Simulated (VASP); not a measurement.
# BaZrO3 (Pm-3m) in VASP: notebook

Runs on BaZrO3. Level: PBE. Tasks: single point, relaxation of cell and atoms.

All numbers are computed with VASP 6.6.1; they aren't measurements. Logs are shortened: lines on timing, memory, paths and dates and some standing lists are left out, and cuts for length are marked.

### 1 The cell of the first run

Symmetry: Pm-3m, No. 221, cubic system. The conventional cell has a = 4.227 Å, b = 4.227 Å, c = 4.227 Å, α = 90.00°, β = 90.00°, γ = 90.00°. Within 3.9 Å of Ba (site symmetry m-3m) lie 12 O at 2.99 Å and 8 Zr at 3.66 Å. Within 2.8 Å of Zr (site symmetry m-3m) lie 6 O at 2.11 Å. Within 2.8 Å of O (site symmetry 4/mmm) lie 2 Zr at 2.11 Å.

### 2 Single point, PBE

INCAR

```
PREC = Accurate
ENCUT = 600
EDIFF = 1E-6
ISMEAR = 0
SIGMA = 0.02
LREAL = False
LASPH = True
NELM = 120
ALGO = Normal
ISIF = 2
LWAVE = False
LCHARG = False
GGA = PE
NBANDS = 28
GGA_COMPAT = False
```

KPOINTS

```
Automatic mesh
0
Gamma
  6 6 6
```

POSCAR

```
BaZrO3
1.0
    4.2272054797      0.0000000000      0.0000000000
    0.0000000000      4.2272054797      0.0000000000
    0.0000000000      0.0000000000      4.2272054797
Ba Zr O
1 1 3
Direct
    0.0000000000      0.0000000000      0.0000000000
    0.5000000000      0.5000000000      0.5000000000
    0.5000000000      0.5000000000      0.0000000000
    0.5000000000      0.0000000000      0.5000000000
    0.0000000000      0.5000000000      0.5000000000
```

Potentials or basis: VASP PAW PBE potentials, release 64 (Ba_sv, Zr_sv, O).

Command:

```
$ cat potpaw_PBE.64/Ba_sv/POTCAR potpaw_PBE.64/Zr_sv/POTCAR potpaw_PBE.64/O/POTCAR > POTCAR
$ mpirun -np 1 vasp_std > vasp.out
```

OUTCAR:

```text
PREC = Accurate
   ENCUT = 600
   EDIFF = 1E-6
   ISMEAR = 0
   LREAL = False
   LASPH = True
   NELM = 120
   ISIF = 2
   GGA = PE

 ion  position               nearest neighbor table
   1  0.000  0.000  0.000-   3 2.99   4 2.99   5 2.99   4 2.99   5 2.99   3 2.99   5 2.99   5 2.99
                             3 2.99   4 2.99   4 2.99   3 2.99   2 3.66   2 3.66   2 3.66   2 3.66
   2  0.500  0.500  0.500-   3 2.11   4 2.11   5 2.11   3 2.11   4 2.11   5 2.11   1 3.66   1 3.66
                             1 3.66   1 3.66   1 3.66   1 3.66   1 3.66   1 3.66
   3  0.500  0.500  0.000-   2 2.11   2 2.11   1 2.99   1 2.99   1 2.99   1 2.99
   4  0.500  0.000  0.500-   2 2.11   2 2.11   1 2.99   1 2.99   1 2.99   1 2.99
   5  0.000  0.500  0.500-   2 2.11   2 2.11   1 2.99   1 2.99   1 2.99   1 2.99

  LATTYP: Found a simple cubic cell.
 ALAT       =     4.2272054797

  Lattice vectors:

 A1 = (   4.2272054797,   0.0000000000,   0.0000000000)
 A2 = (   0.0000000000,   4.2272054797,   0.0000000000)
 A3 = (   0.0000000000,   0.0000000000,   4.2272054797)

Analysis of symmetry for initial positions (statically):
=====================================================================
 Subroutine PRICEL returns:
 Original cell was already a primitive cell.

 Routine SETGRP: Setting up the symmetry group for a
 simple cubic supercell.

 Subroutine GETGRP returns: Found 48 space group operations
 (whereof 48 operations were pure point group operations)
 out of a pool of 48 trial point group operations.

The static configuration has the point symmetry O_h .

Analysis of symmetry for dynamics (positions and initial velocities):
=====================================================================
 Subroutine PRICEL returns:
 Original cell was already a primitive cell.

 Routine SETGRP: Setting up the symmetry group for a
 simple cubic supercell.

 Subroutine GETGRP returns: Found 48 space group operations
 (whereof 48 operations were pure point group operations)
 out of a pool of 48 trial point group operations.

The dynamic configuration has the point symmetry O_h .

 Subroutine INISYM returns: Found 48 space group operations
 (whereof 48 operations are pure point group operations),
 and found     1 'primitive' translations

----------------------------------------------------------------------------------------

                                     Primitive cell

  volume of cell :      75.5371

  direct lattice vectors                    reciprocal lattice vectors
     4.227205480  0.000000000  0.000000000     0.236562903  0.000000000  0.000000000
     0.000000000  4.227205480  0.000000000     0.000000000  0.236562903  0.000000000
     0.000000000  0.000000000  4.227205480     0.000000000  0.000000000  0.236562903

  length of vectors
     4.227205480  4.227205480  4.227205480     0.236562903  0.236562903  0.236562903

  position of ions in fractional coordinates (direct lattice)
     0.000000000  0.000000000  0.000000000
     0.500000000  0.500000000  0.500000000
     0.500000000  0.500000000  0.000000000
     0.500000000  0.000000000  0.500000000
     0.000000000  0.500000000  0.500000000

  ion indices of the primitive-cell ions
   primitive index   ion index
                 1           1
                 2           2
                 3           3
                 4           4
                 5           5

----------------------------------------------------------------------------------------

 KPOINTS: Automatic mesh

Automatic generation of k-mesh.
 Grid dimensions read from file:
 generate k-points for:    6    6    6

 Generating k-lattice:

  Cartesian coordinates                     Fractional coordinates (reciprocal lattice)
     0.039427151  0.000000000  0.000000000     0.166666667  0.000000000  0.000000000
     0.000000000  0.039427151  0.000000000     0.000000000  0.166666667  0.000000000
     0.000000000  0.000000000  0.039427151     0.000000000  0.000000000  0.166666667

  Length of vectors
     0.039427151  0.039427151  0.039427151

  Shift w.r.t. Gamma in fractional coordinates (k-lattice)
     0.000000000  0.000000000  0.000000000

 Subroutine IBZKPT returns following result:
 ===========================================

 Found     20 irreducible k-points:

 Following reciprocal coordinates:
            Coordinates               Weight
  0.000000  0.000000  0.000000      1.000000
  0.166667  0.000000  0.000000      6.000000
  0.333333  0.000000  0.000000      6.000000
  0.500000  0.000000  0.000000      3.000000
  0.166667  0.166667  0.000000     12.000000
  0.333333  0.166667  0.000000     24.000000
[... 12 lines left out ...]
  0.500000  0.500000  0.333333      6.000000
  0.500000  0.500000  0.500000      1.000000
   k-points           NKPTS =     20   k-points in BZ     NKDIM =     20   number of bands    NBANDS=     28
   number of dos      NEDOS =    301   number of ions     NIONS =      5
   total plane-waves  NPLWV =  46656
   dimension x,y,z NGX =    36 NGY =   36 NGZ =   36
   dimension x,y,z NGXF=    72 NGYF=   72 NGZF=   72
   ions per type =               1   1   3
   NGX,Y,Z   is equivalent  to a cutoff of  14.16, 14.16, 14.16 a.u.
   NGXF,Y,Z  is equivalent  to a cutoff of  28.32, 28.32, 28.32 a.u.
 SYSTEM =  unknown system
   PREC   = accura    normal or accurate (medium, high low for compatibility)
   ISTART =      0    job   : 0-new  1-cont  2-samecut
   ICHARG =      2    charge: 1-file 2-atom 10-const
   ISPIN  =      1    spin polarized calculation?
   LNONCOLLINEAR =      F non collinear calculations
   LSORBIT =      F    spin-orbit coupling
   LASPH  =      T    aspherical Exc in radial PAW
   ENCUT  =  600.0 eV  44.10 Ry    6.64 a.u.   8.44  8.44  8.44*2*pi/ulx,y,z
   NELM   =    120;   NELMIN=  2; NELMDL= -5     # of ELM steps
   EDIFF  = 0.1E-05   stopping-criterion for ELM
   LREAL  =      F    real-space projection
   EDIFFG = 0.1E-04   stopping-criterion for IOM
   NSW    =      0    number of steps for IOM
   IBRION =     -1    ionic relax: 0-MD 1-quasi-New 2-CG
   NFREE  =      0    steps in history (QN), initial steepest desc. (CG)
   ISIF   =      2    stress and relaxation
   ISYM   =      2    0-nonsym 1-usesym 2-fastsym
   POTIM  = 0.5000    time-step for ionic-motion
   TEBEG  =    0.0;   TEEND  =   0.0 temperature during run
   PSTRESS=    0.0 pullay stress
   NELECT =      40.0000    total number of electrons
   NUPDOWN=      -1.0000    fix difference up-down
   EMIN   =  10.00;   EMAX   =-10.00  energy-range for DOS
   EFERMI =   0.00;   METHOD = LEGACY
   ISMEAR =     0;   SIGMA  =   0.02  broadening in eV -4-tet -1-fermi 0-gaus
   EFERMI_NEDOS =   21; number of points for ismear=-14 and -15
   IALGO  =     38    algorithm
   IMIX   =      4    mixing-type and parameters
     AMIX     =   0.40;   BMIX     =  1.00
     AMIX_MAG =   1.60;   BMIX_MAG =  1.00
  volume/ion in A,a.u.               =      15.11       101.95
  Fermi-wavevector in a.u.,A,eV,Ry     =   1.324468  2.502882 23.867551  1.754215
  Thomas-Fermi vector in A             =   2.454000
   LORBIT       =      0    0 simple, 1 ext, 2 COOP (PROOUT), +10 PAW based schemes
   GGA     = PE    functional components
   LHFCALC =     F    Hartree Fock is set to
   AEXX    =    0.0000 exact exchange contribution
   IVDW    =     0    specifies the selected vdW correction
   LEPSILON=     F    determine dielectric tensor
   LRPA    =     F    only Hartree local field effects (RPA)
 non-spin polarized calculation
 Gauss-broadening in eV      SIGMA  =   0.02
  energy-cutoff  :      600.00
  volume of cell :       75.54
 maximum number of plane-waves:      2560
 NGX is ok and might be reduce to    36
   NGX = 17   NGY = 17   NGZ = 17

 number of electron      40.0000022 magnetization

 Free energy of the ion-electron system (eV)
  ---------------------------------------------------
  ext. energy  EPLUGINS =         0.00000000
  ---------------------------------------------------
  free energy    TOTEN  =       -41.73101381 eV

  energy without entropy =      -41.73101381  energy(sigma->0) =      -41.73101381

 E-fermi :   3.7983     XC(G=0): -10.6424

 val. band max:        3.6073779871   @ k =   0.5000   0.5000   0.5000
 cond. band min:       6.7405840240   @ k =   0.0000   0.0000   0.0000
 fundamental gap:      3.1332060369
 Fermi energy:         3.7982774795

 k-point     1 :       0.0000    0.0000    0.0000
  band No.  band energies     occupation
      1     -43.5717      2.00000
      2     -21.7869      2.00000
      3     -21.6990      2.00000
      4     -21.6990      2.00000
      5     -21.6990      2.00000
      6     -12.7192      2.00000
[... 20 lines left out ...]
     27      10.7870      0.00000
     28      10.7870      0.00000

 k-point     2 :       0.1667    0.0000    0.0000
  band No.  band energies     occupation
      1     -43.5709      2.00000
      2     -21.8703      2.00000
      3     -21.6975      2.00000
      4     -21.6975      2.00000
      5     -21.6585      2.00000
      6     -12.7189      2.00000
[... 20 lines left out ...]
     27      10.7875      0.00000
     28      11.6179      0.00000

 k-point     3 :       0.3333    0.0000    0.0000
  band No.  band energies     occupation
      1     -43.5695      2.00000
      2     -21.9936      2.00000
      3     -21.6945      2.00000
      4     -21.6945      2.00000
      5     -21.6169      2.00000
      6     -12.8077      2.00000
[... 20 lines left out ...]
     27      11.0939      0.00000
     28      11.1895      0.00000

 k-point     4 :       0.5000    0.0000    0.0000
  band No.  band energies     occupation
      1     -43.5688      2.00000
      2     -22.0489      2.00000
      3     -21.6931      2.00000
      4     -21.6931      2.00000
      5     -21.6006      2.00000
      6     -12.8605      2.00000
[... 20 lines left out ...]
     27      10.8156      0.00000
     28      11.9600      0.00000

 k-point     5 :       0.1667    0.1667    0.0000
  band No.  band energies     occupation
      1     -43.5702      2.00000
      2     -21.8873      2.00000
      3     -21.7543      2.00000
      4     -21.6961      2.00000
      5     -21.6281      2.00000
      6     -12.6690      2.00000
[... 20 lines left out ...]
     27      11.2164      0.00000
     28      11.5805      0.00000

 k-point     6 :       0.3333    0.1667    0.0000
  band No.  band energies     occupation
      1     -43.5688      2.00000
      2     -21.9719      2.00000
      3     -21.7623      2.00000
      4     -21.6931      2.00000
      5     -21.6182      2.00000
      6     -12.7013      2.00000
[... 339 lines left out ...]
      5     -21.6649      2.00000
      6     -11.9846      2.00000
[... 20 lines left out ...]
     27      11.7556      0.00000
     28      11.7556      0.00000

 k-point    18 :       0.5000    0.3333    0.3333
  band No.  band energies     occupation
      1     -43.5645      2.00000
      2     -21.9202      2.00000
      3     -21.8552      2.00000
      4     -21.8536      2.00000
      5     -21.6772      2.00000
      6     -11.9276      2.00000
[... 20 lines left out ...]
     27      11.7146      0.00000
     28      12.3850      0.00000

 k-point    19 :       0.5000    0.5000    0.3333
  band No.  band energies     occupation
      1     -43.5638      2.00000
      2     -21.9070      2.00000
      3     -21.9070      2.00000
      4     -21.8525      2.00000
      5     -21.6809      2.00000
      6     -11.8369      2.00000
[... 20 lines left out ...]
     27      11.9692      0.00000
     28      12.7004      0.00000

 k-point    20 :       0.5000    0.5000    0.5000
  band No.  band energies     occupation
      1     -43.5631      2.00000
      2     -21.9049      2.00000
      3     -21.9049      2.00000
      4     -21.9049      2.00000
      5     -21.6729      2.00000
      6     -11.5784      2.00000
[... 20 lines left out ...]
     27      12.5844      0.00000
     28      12.5844      0.00000

------------------------ aborting loop because EDIFF is reached ----------------------------------------

  FORCE on cell =-STRESS in cart. coord.  units (eV):
  Direction    XX          YY          ZZ          XY          YZ          ZX
  --------------------------------------------------------------------------------------
  -------------------------------------------------------------------------------------
  Total        0.3714984      0.3714984      0.3714984     -0.0000000      0.0000000     -0.0000000
  in kB        7.8796595      7.8796595      7.8796595     -0.0000000      0.0000000     -0.0000000
  external PRESSURE =       7.8796595 kB  Pullay stress =       0.0000000 kB

 VOLUME and BASIS-vectors are now :
 -----------------------------------------------------------------------------
  energy-cutoff  :      600.00
  volume of cell :       75.54
      direct lattice vectors                 reciprocal lattice vectors
     4.227205480  0.000000000  0.000000000     0.236562903  0.000000000  0.000000000
     0.000000000  4.227205480  0.000000000     0.000000000  0.236562903  0.000000000
     0.000000000  0.000000000  4.227205480     0.000000000  0.000000000  0.236562903

 POSITION                                       TOTAL-FORCE (eV/Angst)
 -----------------------------------------------------------------------------------
      0.00000      0.00000      0.00000         0.000000      0.000000      0.000000
      2.11360      2.11360      2.11360         0.000000      0.000000      0.000000
      2.11360      2.11360      0.00000         0.000000      0.000000      0.000000
      2.11360      0.00000      2.11360         0.000000      0.000000      0.000000
      0.00000      2.11360      2.11360         0.000000      0.000000      0.000000
 -----------------------------------------------------------------------------------
    total drift:                                0.000000      0.000000      0.000000

  FREE ENERGIE OF THE ION-ELECTRON SYSTEM (eV)
  ---------------------------------------------------
  free  energy   TOTEN  =       -41.7310138094 eV

  energy  without entropy=      -41.7310138094  energy(sigma->0) =      -41.73101381
```

Wall time 33 s (1 thread of Intel Xeon (Emerald Rapids), shared host); peak memory 0.23 GiB.

What came out:

```
Free energy            : -41.7310 eV
Pressure               : 0.8 GPa
Band gap on the k mesh : 3.13 eV (least direct gap 3.38 eV)
```

Caveat: spin-orbit coupling is left out, which moves the levels of the heavy elements. A k mesh can miss the band edges.

(Part 1 of 2 ends here.)
